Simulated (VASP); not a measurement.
# Al (Immm) in VASP: a series of runs

Runs on Al. Level: r2SCAN. Tasks: single point.

Everything below comes from runs of VASP 6.6.1. Logs are shortened: lines on timing, memory, paths and dates and some standing lists are left out, and cuts for length are marked.

## (1) The cell of the first run

The structure is orthorhombic, space group Immm (No. 71). The conventional cell has a = 2.755 Å, b = 2.970 Å, c = 4.048 Å, α = 90.00°, β = 90.00°, γ = 90.00°. Al (site symmetry mmm) has 12 Al at 2.76 to 2.97 Å within 3.6 Å.

## (2) Single point, r2SCAN (strain +0.0750 x Voigt [0, 0, 0, 0, 0, 1])

File POSCAR:

```
Al
1.0
    0.0758992500      2.0239800000      2.0239800000
    2.0239800000      0.0758992500      2.0239800000
    2.0998792500      2.0998792500      0.0000000000
Al
1
Direct
    0.0000000000      0.0000000000      0.0000000000
```

File INCAR.step1:

```
SYSTEM = Al
  ALGO = Normal
  EDIFF = 1E-4
  ENCUT = 520
  GGA = PE
  ISMEAR = 0
  LASPH = .True.
  LCHARG = .False.
  LREAL = .False.
  LWAVE = .True.
  NBANDS = 8
  NELM = 60
  PREC = Accurate
  SIGMA = 0.15
```

File INCAR.step2:

```
SYSTEM = Al
  ALGO = Normal
  EDIFF = 1E-6
  ENCUT = 520
  ISIF = 2
  ISMEAR = 0
  ISTART = 1
  LASPH = .True.
  LCHARG = .False.
  LMIXTAU = .True.
  LREAL = .False.
  LWAVE = .False.
  METAGGA = R2SCAN
  NBANDS = 8
  NELM = 60
  PREC = Accurate
  SIGMA = 0.15
```

File KPOINTS:

```
k-points
0
Gamma
  20 20 20
  0 0 0
```

Potentials or basis: VASP PAW PBE potentials, release 64 (Al).

Started as:

```console
> cat potpaw_PBE.64/Al/POTCAR > POTCAR
> cp INCAR.step1 INCAR
> mpirun -np 1 vasp_std > vasp.out
> cp INCAR.step2 INCAR
> mpirun -np 1 vasp_std > vasp.out
```

OUTCAR:

```text
SYSTEM = Al
   EDIFF = 1E-6
   ENCUT = 520
   ISIF = 2
   ISMEAR = 0
   ISTART = 1
   LASPH = .True.
   LREAL = .False.
   METAGGA = R2SCAN
   NELM = 60
   PREC = Accurate

 ion  position               nearest neighbor table
   1  0.000  0.000  0.000-

  LATTYP: Found a body centered orthorhombic cell.
 ALAT       =     2.7550022172
 B/A-ratio  =     1.0779220779
 C/A-ratio  =     1.4693127921

  Lattice vectors:

 A1 = (   2.0239800000,   0.0758992500,  -2.0239800000)
 A2 = (  -2.0239800000,  -0.0758992500,  -2.0239800000)
 A3 = (   0.0758992500,   2.0239800000,   2.0239800000)

Analysis of symmetry for initial positions (statically):
=====================================================================
 Subroutine PRICEL returns:
 Original cell was already a primitive cell.

 Routine SETGRP: Setting up the symmetry group for a
 body centered orthorhombic supercell.

 Subroutine GETGRP returns: Found  8 space group operations
 (whereof  8 operations were pure point group operations)
 out of a pool of  8 trial point group operations.

The static configuration has the point symmetry D_2h.

Analysis of symmetry for dynamics (positions and initial velocities):
=====================================================================
 Subroutine PRICEL returns:
 Original cell was already a primitive cell.

 Routine SETGRP: Setting up the symmetry group for a
 body centered orthorhombic supercell.

 Subroutine GETGRP returns: Found  8 space group operations
 (whereof  8 operations were pure point group operations)
 out of a pool of  8 trial point group operations.

The dynamic configuration has the point symmetry D_2h.

 Subroutine INISYM returns: Found  8 space group operations
 (whereof  8 operations are pure point group operations),
 and found     1 'primitive' translations

----------------------------------------------------------------------------------------

                                     Primitive cell

  volume of cell :      16.5591

  direct lattice vectors                    reciprocal lattice vectors
     0.075899250  2.023980000  2.023980000    -0.256662872  0.256662872  0.247038014
     2.023980000  0.075899250  2.023980000     0.256662872 -0.256662872  0.247038014
     2.099879250  2.099879250  0.000000000     0.238108929  0.238108929 -0.247038014

  length of vectors
     2.863346081  2.863346081  2.969677715     0.439066555  0.439066555  0.417635613

  position of ions in fractional coordinates (direct lattice)
     0.000000000  0.000000000  0.000000000

  ion indices of the primitive-cell ions
   primitive index   ion index
                 1           1

----------------------------------------------------------------------------------------

 KPOINTS: k-points

Automatic generation of k-mesh.
 Grid dimensions read from file:
 generate k-points for:   20   20   20

 Generating k-lattice:

  Cartesian coordinates                     Fractional coordinates (reciprocal lattice)
    -0.012833144  0.012833144  0.012351901     0.050000000  0.000000000  0.000000000
     0.012833144 -0.012833144  0.012351901     0.000000000  0.050000000  0.000000000
     0.011905446  0.011905446 -0.012351901     0.000000000  0.000000000  0.050000000

  Length of vectors
     0.021953328  0.021953328  0.020881781

  Shift w.r.t. Gamma in fractional coordinates (k-lattice)
     0.000000000  0.000000000  0.000000000

 Subroutine IBZKPT returns following result:
 ===========================================

 Found   1166 irreducible k-points:

 Following reciprocal coordinates:
            Coordinates               Weight
  0.000000  0.000000  0.000000      1.000000
  0.050000  0.000000  0.000000      4.000000
  0.100000  0.000000  0.000000      4.000000
  0.150000  0.000000  0.000000      4.000000
  0.200000  0.000000  0.000000      4.000000
  0.250000  0.000000  0.000000      4.000000
[... 16 lines left out ...]
 -0.400000  0.050000  0.000000      4.000000
 -0.350000  0.050000  0.000000      4.000000
 [... further k-points ...]
   k-points           NKPTS =   1166   k-points in BZ     NKDIM =   1166   number of bands    NBANDS=      8
   number of dos      NEDOS =    301   number of ions     NIONS =      1
   total plane-waves  NPLWV =  13824
   dimension x,y,z NGX =    24 NGY =   24 NGZ =   24
   dimension x,y,z NGXF=    48 NGYF=   48 NGZF=   48
   ions per type =               1
   NGX,Y,Z   is equivalent  to a cutoff of  13.93, 13.93, 13.44 a.u.
   NGXF,Y,Z  is equivalent  to a cutoff of  27.87, 27.87, 26.87 a.u.
 SYSTEM =  Al
   PREC   = accura    normal or accurate (medium, high low for compatibility)
   ISTART =      1    job   : 0-new  1-cont  2-samecut
   ICHARG =      0    charge: 1-file 2-atom 10-const
   ISPIN  =      1    spin polarized calculation?
   LNONCOLLINEAR =      F non collinear calculations
   LSORBIT =      F    spin-orbit coupling
   LASPH  =      T    aspherical Exc in radial PAW
   ENCUT  =  520.0 eV  38.22 Ry    6.18 a.u.   5.32  5.32  5.52*2*pi/ulx,y,z
   NELM   =     60;   NELMIN=  2; NELMDL=  0     # of ELM steps
   EDIFF  = 0.1E-05   stopping-criterion for ELM
   LREAL  =      F    real-space projection
[... 7 lines left out ...]
   TEBEG  =    0.0;   TEEND  =   0.0 temperature during run
   PSTRESS=    0.0 pullay stress
   NELECT =       3.0000    total number of electrons
   NUPDOWN=      -1.0000    fix difference up-down
   EMIN   =  10.00;   EMAX   =-10.00  energy-range for DOS
   EFERMI =   0.00;   METHOD = LEGACY
   ISMEAR =     0;   SIGMA  =   0.15  broadening in eV -4-tet -1-fermi 0-gaus
   EFERMI_NEDOS =   21; number of points for ismear=-14 and -15
   IALGO  =     38    algorithm
   IMIX   =      4    mixing-type and parameters
     AMIX     =   0.40;   BMIX     =  1.00
     AMIX_MAG =   1.60;   BMIX_MAG =  1.00
  volume/ion in A,a.u.               =      16.56       111.75
  Fermi-wavevector in a.u.,A,eV,Ry     =   0.926338  1.750525 11.675184  0.858102
  Thomas-Fermi vector in A             =   2.052289
   LORBIT       =      0    0 simple, 1 ext, 2 COOP (PROOUT), +10 PAW based schemes
   METAGGA = R2SCAN    functional components
   LHFCALC =     F    Hartree Fock is set to
   AEXX    =    0.0000 exact exchange contribution
   IVDW    =     0    specifies the selected vdW correction
   LEPSILON=     F    determine dielectric tensor
   LRPA    =     F    only Hartree local field effects (RPA)
 non-spin polarized calculation
 Gauss-broadening in eV      SIGMA  =   0.15
  energy-cutoff  :      520.00
  volume of cell :       16.56
 maximum number of plane-waves:       463
 NGX is ok and might be reduce to    24

 number of electron       3.0000000 magnetization

 Free energy of the ion-electron system (eV)
  ---------------------------------------------------
  ext. energy  EPLUGINS =         0.00000000
  ---------------------------------------------------
  free energy    TOTEN  =        -6.72087406 eV

  energy without entropy =       -6.71650119  energy(sigma->0) =       -6.71868762

 E-fermi :   7.9857     XC(G=0): -10.8919

 val. band max:        7.9741519260   @ k =  -0.4500   0.0500   0.4000
 cond. band min:       7.9863266788   @ k =   0.4500   0.4500   0.2000
 fundamental gap:      0.0121747527
 Fermi energy:         7.9856563334

 k-point     1 :       0.0000    0.0000    0.0000
  band No.  band energies     occupation
      1      -3.8377      2.00000
      2      20.0813      0.00000
      3      21.1226      0.00000
      4      21.8118      0.00000
      5      22.4587      0.00000
      6      22.5924      0.00000
      7      24.5719      0.00000
      8      26.1061      0.00000

 k-point     2 :       0.0500    0.0000    0.0000
  band No.  band energies     occupation
      1      -3.7618      2.00000
      2      19.8175      0.00000
      3      20.5197      0.00000
      4      21.5506      0.00000
      5      22.2024      0.00000
      6      22.8764      0.00000
      7      24.8019      0.00000
      8      27.0974      0.00000

 k-point     3 :       0.1000    0.0000    0.0000
  band No.  band energies     occupation
      1      -3.5345      2.00000
      2      18.7508      0.00000
      3      19.3467      0.00000
      4      20.7031      0.00000
      5      23.0478      0.00000
      6      23.2320      0.00000
      7      25.1860      0.00000
      8      27.0055      0.00000

 k-point     4 :       0.1500    0.0000    0.0000
  band No.  band energies     occupation
      1      -3.1565      2.00000
      2      16.6126      0.00000
      3      18.9144      0.00000
      4      20.1642      0.00000
      5      23.2637      0.00000
      6      24.0527      0.00000
      7      25.6886      0.00000
      8      25.7976      0.00000

 k-point     5 :       0.2000    0.0000    0.0000
  band No.  band energies     occupation
      1      -2.6290      2.00000
      2      14.4645      0.00000
      3      18.5809      0.00000
      4      19.7662      0.00000
      5      23.1198      0.00000
      6      24.2203      0.00000
      7      24.7359      0.00000
      8      25.6130      0.00000
[... 177 lines left out ...]
 k-point    22 :      -0.4500    0.0500    0.0000
  band No.  band energies     occupation
      1       2.6843      2.00000
      2       4.6568      2.00000
      3      18.4062      0.00000
      4      18.5481      0.00000
      5      20.1143      0.00000
      6      20.2449      0.00000
      7      23.7576      0.00000
      8      25.3557      0.00000

 k-point    23 :      -0.4000    0.0500    0.0000
  band No.  band energies     occupation
      1       1.4297      2.00000
      2       6.2108      2.00000
      3      18.3236      0.00000
      4      19.0244      0.00000
      5      19.7901      0.00000
      6      20.8501      0.00000
      7      23.3907      0.00000
      8      25.8975      0.00000

 k-point    24 :      -0.3500    0.0500    0.0000
  band No.  band energies     occupation
      1       0.2815      2.00000
      2       7.9203      1.46217
      3      18.2259      0.00000
      4      19.4998      0.00000
      5      19.8663      0.00000
      6      21.5596      0.00000
      7      23.1742      0.00000
      8      26.5397      0.00000

 [... further k-points ...]

------------------------ aborting loop because EDIFF is reached ----------------------------------------

  FORCE on cell =-STRESS in cart. coord.  units (eV):
  Direction    XX          YY          ZZ          XY          YZ          ZX
  --------------------------------------------------------------------------------------
  -------------------------------------------------------------------------------------
  Total       -0.2764887     -0.2764887     -0.4107490     -0.2941299      0.0000000      0.0000000
  in kB      -26.7516474    -26.7516474    -39.7419878    -28.4585198      0.0000000      0.0000000
  external PRESSURE =     -31.0817608 kB  Pullay stress =       0.0000000 kB

 VOLUME and BASIS-vectors are now :
 -----------------------------------------------------------------------------
  energy-cutoff  :      520.00
  volume of cell :       16.56
      direct lattice vectors                 reciprocal lattice vectors
     0.075899250  2.023980000  2.023980000    -0.256662872  0.256662872  0.247038014
     2.023980000  0.075899250  2.023980000     0.256662872 -0.256662872  0.247038014
     2.099879250  2.099879250  0.000000000     0.238108929  0.238108929 -0.247038014

 POSITION                                       TOTAL-FORCE (eV/Angst)
 -----------------------------------------------------------------------------------
      0.00000      0.00000      0.00000         0.000000     -0.000000      0.000000
 -----------------------------------------------------------------------------------
    total drift:                                0.000000      0.000000      0.000000

  FREE ENERGIE OF THE ION-ELECTRON SYSTEM (eV)
  ---------------------------------------------------
  free  energy   TOTEN  =        -6.7208740583 eV

  energy  without entropy=       -6.7165011900  energy(sigma->0) =       -6.71868762
```

Wall time 8.2 min (1 thread of Oxide Virtual Turin-like, shared host); peak memory 0.21 GiB.

What came out:

| Property | Result |
| --- | --- |
| Free energy | -6.7209 eV |
| Pressure | -3.1 GPa |
| Band gap on the k mesh | zero (an odd number of electrons rules out a gap without spin polarisation) |

Caveat: the cell differs from its parent crystal (strain +0.0750 x Voigt [0, 0, 0, 0, 0, 1]); the cell stands under tension; the PAW data sets were made with another functional, which shifts forces and pressure a little.

## (3) Single point, r2SCAN (strain -0.0500 x Voigt [0, 0, 0, 0, 0, 1])

File POSCAR:

```
Al
1.0
   -0.0505995000      2.0239800000      2.0239800000
    2.0239800000     -0.0505995000      2.0239800000
    1.9733805000      1.9733805000      0.0000000000
Al
1
Direct
    0.0000000000      0.0000000000      0.0000000000
```

Changes to INCAR.step1 since step 2:

```diff
@@ -11,3 +11,3 @@
   NBANDS = 8
-  NELM = 60
+  NELM = 80
   PREC = Accurate
```

Changes to INCAR.step2 since step 2:

```diff
@@ -14,3 +14,3 @@
   NBANDS = 8
-  NELM = 60
+  NELM = 80
   PREC = Accurate
```

KPOINTS is that of step 2.

Potentials or basis: VASP PAW PBE potentials, release 64 (Al).

Started as:

```console
> cat potpaw_PBE.64/Al/POTCAR > POTCAR
> cp INCAR.step1 INCAR
> mpirun -np 1 vasp_std > vasp.out
> cp INCAR.step2 INCAR
> mpirun -np 1 vasp_std > vasp.out
```

Wall time 7.7 min (1 thread of Oxide Virtual Turin-like, shared host); peak memory 0.21 GiB.

The run converged. Its results:

```
Free energy            : -6.7266 eV
Pressure               : -3.5 GPa
Band gap on the k mesh : zero (an odd number of electrons rules out a gap without spin polarisation)
```

Stress tensor (GPa, compression positive):
```
-3.11  1.85  0.00
 1.85 -3.11  0.00
 0.00  0.00 -4.17
```

Levels at points of the mesh, in eV from the Fermi level:
```tsv
k point	band 1	band 2	band 3	band 4
(0.00, 0.00, 0.00)	-11.82	12.47	13.21	14.14
(0.50, 0.00, 0.00)	-5.14	-4.86	11.88	12.40
(0.50, 0.50, 0.00)	-3.17	-1.67	5.04	5.30
(0.00, 0.00, 0.50)	-4.85	-4.22	11.33	11.64
(0.50, 0.00, 0.50)	-3.16	-1.65	5.45	5.97
```

Caveat: the cell differs from its parent crystal (strain -0.0500 x Voigt [0, 0, 0, 0, 0, 1]); the cell stands under tension; the PAW data sets were made with another functional, which shifts forces and pressure a little.

## (4) Single point, r2SCAN (strain +0.0250 x Voigt [0, 0, 0, 0, 0, 1])

File POSCAR:

```
Al
1.0
    0.0252997500      2.0239800000      2.0239800000
    2.0239800000      0.0252997500      2.0239800000
    2.0492797500      2.0492797500      0.0000000000
Al
1
Direct
    0.0000000000      0.0000000000      0.0000000000
```

File INCAR.step1:

```
SYSTEM = Al
PREC = Accurate
ENCUT = 520
ISMEAR = 0
SIGMA = 0.15
LREAL = .False.
LASPH = .True.
NELM = 60
NBANDS = 8
GGA = PE
ALGO = Normal
EDIFF = 1E-4
LWAVE = .True.
LCHARG = .False.
```

File INCAR.step2:

```
SYSTEM = Al
PREC = Accurate
ENCUT = 520
EDIFF = 1E-7
ISMEAR = 0
SIGMA = 0.15
LREAL = .False.
LASPH = .True.
NELM = 60
ALGO = Normal
ISIF = 2
LWAVE = .False.
LCHARG = .False.
METAGGA = R2SCAN
LMIXTAU = .True.
NBANDS = 8
ISTART = 1
```

File KPOINTS:

```
regular mesh
0
Gamma
  20 20 20
  0 0 0
```

Started as:

```console
> cat potpaw_PBE.64/Al/POTCAR > POTCAR
> cp INCAR.step1 INCAR
> mpirun -np 1 vasp_std > vasp.out
> cp INCAR.step2 INCAR
> mpirun -np 1 vasp_std > vasp.out
```

Run time: 9.5 min. Hardware: 1 thread of Oxide Virtual Turin-like, shared host; peak memory 0.21 GiB.

It converged, with:

```
Free energy            : -6.7301 eV
Pressure               : -3.7 GPa
Band gap on the k mesh : zero (an odd number of electrons rules out a gap without spin polarisation)
```

Stress tensor (GPa, compression positive):
```
-3.57 -0.97  0.00
-0.97 -3.57  0.00
 0.00  0.00 -3.96
```

Levels at points of the mesh, in eV from the Fermi level:
```tsv
k point	band 1	band 2	band 3	band 4	band 5
(0.00, 0.00, 0.00)	-11.84	12.85	13.25	13.69	14.67
(0.50, 0.00, 0.00)	-4.94	-4.40	11.66	11.91	12.10
(0.50, 0.50, 0.00)	-3.18	-1.68	5.39	5.47	6.43
(0.00, 0.00, 0.50)	-5.08	-4.72	11.94	12.32	12.41
(0.50, 0.00, 0.50)	-3.18	-1.68	5.43	5.95	5.95
```

Caveat: the cell differs from its parent crystal (strain +0.0250 x Voigt [0, 0, 0, 0, 0, 1]); the cell stands under tension; the PAW data sets were made with another functional, which shifts forces and pressure a little.

## (5) Overview

```tsv
cell	gap on the mesh (eV)	pressure (GPa)
a = 2.863, b = 2.863, c = 2.970 Å, angles 58.8, 58.8, 57.5°, 1 atom	none	-3.1
a = 2.863, b = 2.863, c = 2.791 Å, angles 60.8, 60.8, 61.7°, 1 atom	none	-3.5
a = 2.862, b = 2.862, c = 2.898 Å, angles 59.6, 59.6, 59.2°, 1 atom	none	-3.7
```

Alike in all rows: task single point; level r2SCAN; potentials or basis VASP PAW PBE potentials, release 64 (Al); no spin polarisation; k mesh 20 × 20 × 20; cutoff (eV) 520; smearing gaussian 0.15 eV.

Caveats: the cell stands under tension; the PAW data sets were made with another functional, which shifts forces and pressure a little.

Total energies depend on the potentials used, so only differences within one code and one set of settings carry meaning.
